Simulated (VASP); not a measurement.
Set up this calculation in VASP 6.6.1, as the native input.

| Item | Value |
| --- | --- |
| Task | single point |
| Functional | PBE |
| Potentials or basis | VASP PAW PBE potentials, release 64 (Cs_sv, Ni_sv_GW, N) |
| Cutoff | 700 eV |
| k mesh | 6 × 6 × 8 |
| Occupations | fermi-dirac, width 0.05 eV |
| Spin | collinear spin, ferromagnetic start |
| Starting moments | [0.0, 1.0, 0.0] μB |
| Dipole correction | no |
| Further INCAR settings | ALGO = Normal; EDIFF = 1e-06; NBANDS = 27 |

The structure of CsNiN lies in POSCAR:

```
CsNiN
1.0
    4.4327691459      0.0000000000      0.0000000000
   -2.2163845730      3.8388906894      0.0000000000
    0.0000000000      0.0000000000      3.3077045438
Cs Ni N
1 1 1
Direct
    0.6666666667      0.3333333333      0.5000000000
    0.3333333333      0.6666666667      0.0000000000
    0.3333333333      0.6666666667      0.5000000000
```

One way to write it, as run:

INCAR

```
SYSTEM = CsNiN
  ALGO = Normal
  EDIFF = 1E-6
  ENCUT = 700
  GGA = PE
  GGA_COMPAT = .FALSE.
  ISIF = 2
  ISMEAR = -1
  ISPIN = 2
  LASPH = .TRUE.
  LCHARG = .FALSE.
  LMAXMIX = 4
  LORBIT = 11
  LREAL = .FALSE.
  LWAVE = .FALSE.
  MAGMOM = 0 1 0
  NBANDS = 27
  NELM = 200
  PREC = Accurate
  SIGMA = 0.05
```

KPOINTS

```
k-points
0
G
  6 6 8
  0 0 0
```

Potentials or basis: VASP PAW PBE potentials, release 64 (Cs_sv, Ni_sv_GW, N).

Command:

```console
$ cat potpaw_PBE.64/Cs_sv/POTCAR potpaw_PBE.64/Ni_sv_GW/POTCAR potpaw_PBE.64/N/POTCAR > POTCAR
$ mpirun -np 1 vasp_std > vasp.out
```

It gave:

- Pressure: 30.6 GPa
- Band gap on the k mesh: zero (filled and empty bands overlap)
- Net moment: 0.00 μB per cell
- Valence electrons inside the program's atomic spheres: Cs 6.72; Ni 16.66; N 3.75

Caveat: the cell stands under pressure; the moments typed at the start vanished in this run; spin-orbit coupling is left out, which moves the levels of the heavy elements.

Wall time 4.3 min on 1 thread of Intel(R) Xeon(R) Platinum 8375C CPU @ 2.90GHz (Ice Lake), with other jobs on the host, peak memory 0.36 GiB.
